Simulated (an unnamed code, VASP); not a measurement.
## P in VASP and in the unnamed code

```
P
1.0
     3.29620    0.00000    0.00000
     0.00000    4.43913    0.00000
     0.00000    0.00000   30.33768
P
4
Direct
  0.00000 0.58250 0.46501
  0.50000 0.91750 0.46501
  0.50000 0.08250 0.53499
  0.00000 0.41750 0.53499
```

Alike in both runs: task single point; functional LDA; k mesh 10 × 8 × 1; occupations gaussian, width 0.02 eV; no spin polarisation.

|  | VASP | unnamed code |
| --- | --- | --- |
| version | VASP 6.6.1 | unnamed code |
| potentials or method | VASP PAW LDA potentials, release 64 (P) | scalar-relativistic, plane waves, PAW |
| plane-wave cutoff (eV) | 520 | 420 |
| valence electrons in the cell | 20 | 20 |

|  | VASP | unnamed code | unnamed code less VASP |
| --- | --- | --- | --- |
| gap on the k mesh at the Fermi level (eV) | 0.66 | 0.65 | -0.013 |
| least direct gap on the mesh (eV) | 0.66 | 0.65 | -0.013 |
| rms of the force components (eV/Å) | 0.138 | 0.114 | -0.0248 |

LDA's correlation is that of Perdew and Zunger in VASP and of Perdew and Wang (1992) in the unnamed code. Atom by atom the forces differ by 0.025 eV/Å (rms over components). The unnamed code's warnings: xc potential rough in thin density.

Run times:

- unnamed code: 16 s of wall time on 1 thread of an Intel Xeon Platinum 8488C (Sapphire Rapids), started by `dft run input.yaml --threads 1 --pin off --max-ram 2560MiB --backend cpu --events-out ev --progress --plain --runs-dir out`.

Each time is that of a single run on a shared host, so it is rough. A run may also have computed things that aren't shown. The unnamed code was a development build. These times show the scale of the cost.
